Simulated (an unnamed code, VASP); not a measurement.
## Two plane-wave programs on P4C

```xyz
5
Lattice="-2.9829 2.9829 2.9829 2.9829 -2.9829 2.9829 2.9829 2.9829 -2.9829" Properties=species:S:1:pos:R:3 pbc="T T T"
P     1.8809   -1.8809    1.8809
P     1.1019    1.1019    1.1019
P     1.8809    1.8809   -1.8809
P    -1.8809    1.8809    1.8809
C     0.0000    0.0000    0.0000
```

Change from the starting cell: species swapped into the GeF4 type (I-43m, No. 217).

Alike in both runs: task relaxation of cell and atoms; functional PBE; k mesh 4 × 4 × 4; occupations gaussian, width 0.1 eV; no spin polarisation.

```csv
,VASP,unnamed code
version,VASP 6.6.1,unnamed code
potentials or method,"VASP PAW PBE potentials, release 64 (P, C)","scalar-relativistic, plane waves, PAW"
plane-wave cutoff (eV),600,420
valence electrons in the cell,24,24
```

```csv
,VASP,unnamed code,unnamed code less VASP
"gap on the k mesh at the Fermi level, each at its own relaxed structure (eV)",none,none,-
relaxed volume (Å³/atom),14.22,14.25,+0.030
relaxed length of the cell vector where the two differ most in proportion (Å),4.520,4.523,+0.0032
```

A gap of «none» marks a metal or a gap that the smearing closes.

The k mesh is coarse, so the values compare programs but aren't converged. Noted on VASP's run: the volume moved by over 15 %.

Cost of the runs:

- unnamed code: 16 s of wall time on 1 thread of an Intel Xeon at 2.7 GHz, started by `dft run input.yaml --threads 1 --pin off --max-ram 2560MiB --backend cpu --events-out ev --progress --plain --runs-dir out`.

Each run was timed once on a host shared with other jobs, which can slow it. The unnamed code's time covers its whole relaxation, of 6 steps. The unnamed code was a development build. These times show the scale of the cost.
